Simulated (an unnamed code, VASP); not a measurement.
**AlGa3N4: VASP beside the unnamed code**

```xyz
16
Lattice="0.0000 -4.4653 0.0000 0.0000 0.0000 -4.4653 8.9307 -1.4883 -1.4883" Properties=species:S:1:pos:R:3 pbc="T T T"
Al    7.2682    0.0000    0.0000
Al    2.8029    0.0000    0.0000
Ga    0.5702   -2.2327    0.0000
Ga    5.0356   -2.2327    0.0000
Ga    0.5702    0.0000   -2.2327
Ga    5.0356    0.0000   -2.2327
Ga    7.2682   -2.2327   -2.2327
Ga    2.8029   -2.2327   -2.2327
N     1.7105   -1.0924   -3.3729
N     6.1758   -1.0924   -3.3729
N     1.7105   -3.3729   -1.0924
N     6.1758   -3.3729   -1.0924
N     8.3607   -1.0924   -1.0924
N     3.8953   -1.0924   -1.0924
N     8.3607   -3.3729   -3.3729
N     3.8953   -3.3729   -3.3729
```

Alike in both runs: task single point; functional r2SCAN; k mesh 5 × 5 × 3; occupations gaussian, width 0.05 eV; no spin polarisation.

|  | VASP | unnamed code |
| --- | --- | --- |
| version | VASP 6.6.1 | unnamed code |
| potentials or method | VASP PAW PBE potentials, release 64 (Al, Ga_d, N) | scalar-relativistic, plane waves, PAW |
| plane-wave cutoff (eV) | 520 | 500 |
| valence electrons in the cell | 124 | 124 |

The unnamed code gave:

* gap on the k mesh at the Fermi level (eV): 1.26
* least direct gap on the mesh (eV): 1.36
* pressure (GPa): -1.7
* traceless stress, the component that is largest in VASP (GPa): -7.47
* rms of the force components (eV/Å): 0.862

Problem. What did VASP give for the same quantities?

Solution. gap on the k mesh at the Fermi level (eV): 1.26; least direct gap on the mesh (eV): 1.36; pressure (GPa): -1.1; traceless stress, the component that is largest in VASP (GPa): -7.48; rms of the force components (eV/Å): 0.859.

VASP's potentials were made for PBE, not for r2SCAN. Atom by atom the forces differ by 0.036 eV/Å (rms over components).

How long it took:

|  | VASP | unnamed code |
| --- | --- | --- |
| wall time | not given | 31 s |
| run on | 1 core | 2 threads |
| processor | Intel Xeon 6975P-C (Granite Rapids) | Intel Xeon Platinum 8259CL (Skylake/Cascade Lake) |
| launch command | `mpirun -np 1 vasp_std > vasp.out` | `dft run input.yaml --threads 2 --pin off --max-ram 5120MiB --backend cpu --events-out ev --progress --plain --runs-dir out` |

Each run was timed once on a shared host, so it is rough. A run may also have computed things that aren't shown. The unnamed code was a development build.
